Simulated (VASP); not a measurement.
# BC7 (P-4m2) in VASP: single point with PBE

Aim: the single point of BC7 with PBE.

Everything below comes from runs of VASP 6.6.1. Logs are shortened: lines on timing, memory, paths and dates and some standing lists are left out, and cuts for length are marked.

## 1. The cell of the first run

Symmetry: P-4m2, No. 115, tetragonal system. Conventional cell: a = 2.520 Å, b = 2.520 Å, c = 7.466 Å, α = 90.00°, β = 90.00°, γ = 90.00°. B (site symmetry -4m2) has 4 C at 1.65 Å within 2.2 Å. C (site symmetry 2mm) has 4 C at 1.53 to 1.56 Å within 2.0 Å. C (site symmetry 2mm) has 4 C at 1.54 to 1.56 Å within 2.1 Å. Within 2.0 Å of C (site symmetry 2mm) lie 2 C at 1.53 Å and 2 B at 1.65 Å. Within 2.1 Å of C (site symmetry -4m2) lie 4 C at 1.54 Å.

## 2. Single point, PBE

INCAR

```
  PREC = Accurate
  ENCUT = 600
  EDIFF = 1E-6
  ISMEAR = 0
  SIGMA = 0.2
  LREAL = False
  LASPH = True
  NELM = 120
  ALGO = Normal
  ISIF = 2
  LWAVE = False
  LCHARG = False
  GGA = PE
  NBANDS = 26
  GGA_COMPAT = False
```

KPOINTS

```
regular mesh
0
Gamma
  5 5 2
```

POSCAR

```
BC7
1.0
    2.5199102933      0.0000000000      0.0000000000
    0.0000000000      2.5199102933      0.0000000000
    0.0000000000      0.0000000000      7.4655997597
B C
1 7
Direct
    0.0000000000      0.0000000000      0.0000000000
    0.5000000000      0.5000000000      0.2579667052
    0.5000000000      0.0000000000      0.3809068908
    0.5000000000      0.5000000000      0.7420332948
    0.0000000000      0.5000000000      0.6190931092
    0.5000000000      0.0000000000      0.8575533260
    0.0000000000      0.0000000000      0.5000000000
    0.0000000000      0.5000000000      0.1424466740
```

Potentials or basis: VASP PAW PBE potentials, release 64 (B, C).

Started as:

```
$ cat potpaw_PBE.64/B/POTCAR potpaw_PBE.64/C/POTCAR > POTCAR
$ mpirun -np 1 vasp_std > vasp.out
```

OUTCAR:

```text
PREC = Accurate
   ENCUT = 600
   EDIFF = 1E-6
   ISMEAR = 0
   LREAL = False
   LASPH = True
   NELM = 120
   ISIF = 2
   GGA = PE

 ion  position               nearest neighbor table
   1  0.000  0.000  0.000-   6 1.65   8 1.65   8 1.65   6 1.65
   2  0.500  0.500  0.258-   8 1.53   8 1.53   3 1.56   3 1.56
   3  0.500  0.000  0.381-   7 1.54   7 1.54   2 1.56   2 1.56
   4  0.500  0.500  0.742-   6 1.53   6 1.53   5 1.56   5 1.56
   5  0.000  0.500  0.619-   7 1.54   7 1.54   4 1.56   4 1.56
   6  0.500  0.000  0.858-   4 1.53   4 1.53   1 1.65   1 1.65
   7  0.000  0.000  0.500-   3 1.54   5 1.54   5 1.54   3 1.54
   8  0.000  0.500  0.142-   2 1.53   2 1.53   1 1.65   1 1.65

  LATTYP: Found a simple tetragonal cell.
 ALAT       =     2.5199102933
 C/A-ratio  =     2.9626450511

  Lattice vectors:

 A1 = (   2.5199102933,   0.0000000000,   0.0000000000)
 A2 = (   0.0000000000,   2.5199102933,   0.0000000000)
 A3 = (   0.0000000000,   0.0000000000,   7.4655997597)

Analysis of symmetry for initial positions (statically):
=====================================================================
 Subroutine PRICEL returns:
 Original cell was already a primitive cell.

 Routine SETGRP: Setting up the symmetry group for a
 simple tetragonal supercell.

 Subroutine GETGRP returns: Found  8 space group operations
 (whereof  8 operations were pure point group operations)
 out of a pool of 16 trial point group operations.

The static configuration has the point symmetry D_2d.

Analysis of symmetry for dynamics (positions and initial velocities):
=====================================================================
 Subroutine PRICEL returns:
 Original cell was already a primitive cell.

 Routine SETGRP: Setting up the symmetry group for a
 simple tetragonal supercell.

 Subroutine GETGRP returns: Found  8 space group operations
 (whereof  8 operations were pure point group operations)
 out of a pool of 16 trial point group operations.

The dynamic configuration has the point symmetry D_2d.

 Subroutine INISYM returns: Found  8 space group operations
 (whereof  8 operations are pure point group operations),
 and found     1 'primitive' translations

----------------------------------------------------------------------------------------

                                     Primitive cell

  volume of cell :      47.4062

  direct lattice vectors                    reciprocal lattice vectors
     2.519910293  0.000000000  0.000000000     0.396839523  0.000000000  0.000000000
     0.000000000  2.519910293  0.000000000     0.000000000  0.396839523  0.000000000
     0.000000000  0.000000000  7.465599760     0.000000000  0.000000000  0.133947711

  length of vectors
     2.519910293  2.519910293  7.465599760     0.396839523  0.396839523  0.133947711

  position of ions in fractional coordinates (direct lattice)
     0.000000000  0.000000000  0.000000000
     0.500000000  0.500000000  0.257966705
     0.500000000  0.000000000  0.380906891
     0.500000000  0.500000000  0.742033295
     0.000000000  0.500000000  0.619093109
     0.500000000  0.000000000  0.857553326
     0.000000000  0.000000000  0.500000000
     0.000000000  0.500000000  0.142446674

  ion indices of the primitive-cell ions
   primitive index   ion index
                 1           1
                 2           2
                 3           3
                 4           4
                 5           5
                 6           6
                 7           7
                 8           8

----------------------------------------------------------------------------------------

 KPOINTS: regular mesh

Automatic generation of k-mesh.
 Grid dimensions read from file:
 generate k-points for:    5    5    2

 Generating k-lattice:

  Cartesian coordinates                     Fractional coordinates (reciprocal lattice)
     0.079367905  0.000000000  0.000000000     0.200000000  0.000000000  0.000000000
     0.000000000  0.079367905  0.000000000     0.000000000  0.200000000  0.000000000
     0.000000000  0.000000000  0.066973856     0.000000000  0.000000000  0.500000000

  Length of vectors
     0.079367905  0.079367905  0.066973856

  Shift w.r.t. Gamma in fractional coordinates (k-lattice)
     0.000000000  0.000000000  0.000000000

 Subroutine IBZKPT returns following result:
 ===========================================

 Found     12 irreducible k-points:

 Following reciprocal coordinates:
            Coordinates               Weight
  0.000000  0.000000  0.000000      1.000000
  0.200000  0.000000  0.000000      4.000000
  0.400000  0.000000  0.000000      4.000000
  0.200000  0.200000  0.000000      4.000000
  0.400000  0.200000  0.000000      8.000000
  0.400000  0.400000  0.000000      4.000000
  0.000000  0.000000  0.500000      1.000000
  0.200000  0.000000  0.500000      4.000000
  0.400000  0.000000  0.500000      4.000000
  0.200000  0.200000  0.500000      4.000000
  0.400000  0.200000  0.500000      8.000000
  0.400000  0.400000  0.500000      4.000000
   k-points           NKPTS =     12   k-points in BZ     NKDIM =     12   number of bands    NBANDS=     26
   number of dos      NEDOS =    301   number of ions     NIONS =      8
   total plane-waves  NPLWV =  24000
   dimension x,y,z NGX =    20 NGY =   20 NGZ =   60
   dimension x,y,z NGXF=    40 NGYF=   40 NGZF=  120
   ions per type =               1   7
   NGX,Y,Z   is equivalent  to a cutoff of  13.19, 13.19, 13.36 a.u.
   NGXF,Y,Z  is equivalent  to a cutoff of  26.39, 26.39, 26.72 a.u.
 SYSTEM =  unknown system
   PREC   = accura    normal or accurate (medium, high low for compatibility)
   ISTART =      0    job   : 0-new  1-cont  2-samecut
   ICHARG =      2    charge: 1-file 2-atom 10-const
   ISPIN  =      1    spin polarized calculation?
   LNONCOLLINEAR =      F non collinear calculations
   LSORBIT =      F    spin-orbit coupling
   LASPH  =      T    aspherical Exc in radial PAW
   ENCUT  =  600.0 eV  44.10 Ry    6.64 a.u.   5.03  5.03 14.91*2*pi/ulx,y,z
   NELM   =    120;   NELMIN=  2; NELMDL= -5     # of ELM steps
   EDIFF  = 0.1E-05   stopping-criterion for ELM
   LREAL  =      F    real-space projection
   EDIFFG = 0.1E-04   stopping-criterion for IOM
   NSW    =      0    number of steps for IOM
   IBRION =     -1    ionic relax: 0-MD 1-quasi-New 2-CG
   NFREE  =      0    steps in history (QN), initial steepest desc. (CG)
   ISIF   =      2    stress and relaxation
   ISYM   =      2    0-nonsym 1-usesym 2-fastsym
   POTIM  = 0.5000    time-step for ionic-motion
   TEBEG  =    0.0;   TEEND  =   0.0 temperature during run
   PSTRESS=    0.0 pullay stress
   NELECT =      31.0000    total number of electrons
   NUPDOWN=      -1.0000    fix difference up-down
   EMIN   =  10.00;   EMAX   =-10.00  energy-range for DOS
   EFERMI =   0.00;   METHOD = LEGACY
   ISMEAR =     0;   SIGMA  =   0.20  broadening in eV -4-tet -1-fermi 0-gaus
   EFERMI_NEDOS =   21; number of points for ismear=-14 and -15
   IALGO  =     38    algorithm
   IMIX   =      4    mixing-type and parameters
     AMIX     =   0.40;   BMIX     =  1.00
     AMIX_MAG =   1.60;   BMIX_MAG =  1.00
  volume/ion in A,a.u.               =       5.93        39.99
  Fermi-wavevector in a.u.,A,eV,Ry     =   1.420966  2.685237 27.472138  2.019145
  Thomas-Fermi vector in A             =   2.541826
   LORBIT       =      0    0 simple, 1 ext, 2 COOP (PROOUT), +10 PAW based schemes
   GGA     = PE    functional components
   LHFCALC =     F    Hartree Fock is set to
   AEXX    =    0.0000 exact exchange contribution
   IVDW    =     0    specifies the selected vdW correction
   LEPSILON=     F    determine dielectric tensor
   LRPA    =     F    only Hartree local field effects (RPA)
 non-spin polarized calculation
 Gauss-broadening in eV      SIGMA  =   0.20
  energy-cutoff  :      600.00
  volume of cell :       47.41
 maximum number of plane-waves:      1595
   NGX = 11   NGY = 11   NGZ = 29

 number of electron      31.0000003 magnetization

 Free energy of the ion-electron system (eV)
  ---------------------------------------------------
  ext. energy  EPLUGINS =         0.00000000
  ---------------------------------------------------
  free energy    TOTEN  =       -69.80273264 eV

  energy without entropy =      -69.78826942  energy(sigma->0) =      -69.79550103

 E-fermi :   8.3471     XC(G=0): -12.9813

 val. band max:        8.2527790625   @ k =   0.2000   0.0000   0.5000
 cond. band min:       8.4413189913   @ k =   0.2000   0.2000   0.5000
 fundamental gap:      0.1885399288
 Fermi energy:         8.3470620301

 k-point     1 :       0.0000    0.0000    0.0000
  band No.  band energies     occupation
      1     -12.1658      2.00000
      2     -10.1792      2.00000
      3      -8.5765      2.00000
      4      -3.7689      2.00000
      5      -2.7235      2.00000
      6       2.9953      2.00000
[... 18 lines left out ...]
     25      19.8071      0.00000
     26      20.4801      0.00000

 k-point     2 :       0.2000    0.0000    0.0000
  band No.  band energies     occupation
      1     -11.4340      2.00000
      2      -9.4719      2.00000
      3      -7.8919      2.00000
      4      -3.4205      2.00000
      5      -2.2834      2.00000
      6       0.3321      2.00000
[... 18 lines left out ...]
     25      19.5987      0.00000
     26      20.1487      0.00000

 k-point     3 :       0.4000    0.0000    0.0000
  band No.  band energies     occupation
      1      -9.2944      2.00000
      2      -7.5132      2.00000
      3      -6.5188      2.00000
      4      -5.0864      2.00000
      5      -3.1118      2.00000
      6      -1.9888      2.00000
[... 224 lines left out ...]
 k-point    11 :       0.4000    0.2000    0.5000
  band No.  band energies     occupation
      1      -8.5022      2.00000
      2      -7.2133      2.00000
      3      -5.5661      2.00000
      4      -4.0653      2.00000
      5      -2.6602      2.00000
      6      -1.9848      2.00000
[... 18 lines left out ...]
     25      20.7886      0.00000
     26      20.8199      0.00000

 k-point    12 :       0.4000    0.4000    0.5000
  band No.  band energies     occupation
      1      -6.4447      2.00000
      2      -5.2814      2.00000
      3      -3.8126      2.00000
      4      -3.3213      2.00000
      5      -2.3910      2.00000
      6      -1.4774      2.00000
[... 18 lines left out ...]
     25      21.8635      0.00000
     26      22.0310      0.00000

------------------------ aborting loop because EDIFF is reached ----------------------------------------

  FORCE on cell =-STRESS in cart. coord.  units (eV):
  Direction    XX          YY          ZZ          XY          YZ          ZX
  --------------------------------------------------------------------------------------
  -------------------------------------------------------------------------------------
  Total        0.0054824      0.0054824     -0.0002108      0.0000000      0.0000000      0.0000000
  in kB        0.1852892      0.1852892     -0.0071258      0.0000000      0.0000000      0.0000000
  external PRESSURE =       0.1211509 kB  Pullay stress =       0.0000000 kB

 VOLUME and BASIS-vectors are now :
 -----------------------------------------------------------------------------
  energy-cutoff  :      600.00
  volume of cell :       47.41
      direct lattice vectors                 reciprocal lattice vectors
     2.519910293  0.000000000  0.000000000     0.396839523  0.000000000  0.000000000
     0.000000000  2.519910293  0.000000000     0.000000000  0.396839523  0.000000000
     0.000000000  0.000000000  7.465599760     0.000000000  0.000000000  0.133947711

 POSITION                                       TOTAL-FORCE (eV/Angst)
 -----------------------------------------------------------------------------------
      0.00000      0.00000      0.00000         0.000000     -0.000000      0.000000
      1.25996      1.25996      1.92588         0.000000     -0.000000      0.005159
      1.25996      0.00000      2.84370         0.000000      0.000000     -0.005511
      1.25996      1.25996      5.53972         0.000000     -0.000000     -0.005159
      0.00000      1.25996      4.62190         0.000000      0.000000      0.005511
      1.25996      0.00000      6.40215         0.000000      0.000000      0.020368
      0.00000      0.00000      3.73280         0.000000     -0.000000      0.000000
      0.00000      1.25996      1.06345         0.000000     -0.000000     -0.020368
 -----------------------------------------------------------------------------------
    total drift:                                0.000000      0.000000      0.000000

  FREE ENERGIE OF THE ION-ELECTRON SYSTEM (eV)
  ---------------------------------------------------
  free  energy   TOTEN  =       -69.8027326395 eV

  energy  without entropy=      -69.7882694156  energy(sigma->0) =      -69.79550103
```

Wall time 17 s (1 thread of Intel Xeon 8481C, shared host); peak memory 0.16 GiB.

What came out:

| Property | Result |
| --- | --- |
| Free energy | -69.8027 eV |
| Pressure | 0.0 GPa |
| Largest force | 0.020 eV/Å |
| Band gap on the k mesh | zero (an odd number of electrons rules out a gap without spin polarisation) |

Forces in eV/Å, atoms in the order of the input:
```
B    0.000  0.000  0.000
C    0.000  0.000  0.005
C    0.000  0.000 -0.006
C    0.000  0.000 -0.005
C    0.000  0.000  0.006
C    0.000  0.000  0.020
C    0.000  0.000  0.000
C    0.000  0.000 -0.020
```

Caveat: the k points lie up to 0.50 Å⁻¹ apart, too coarse for converged energies and pressures of a metal; an odd number of electrons without spin polarisation forces a metal; a magnetic or distorted state may lie lower.

The gap in the log of VASP goes by the Fermi energy; the results here count the filled bands.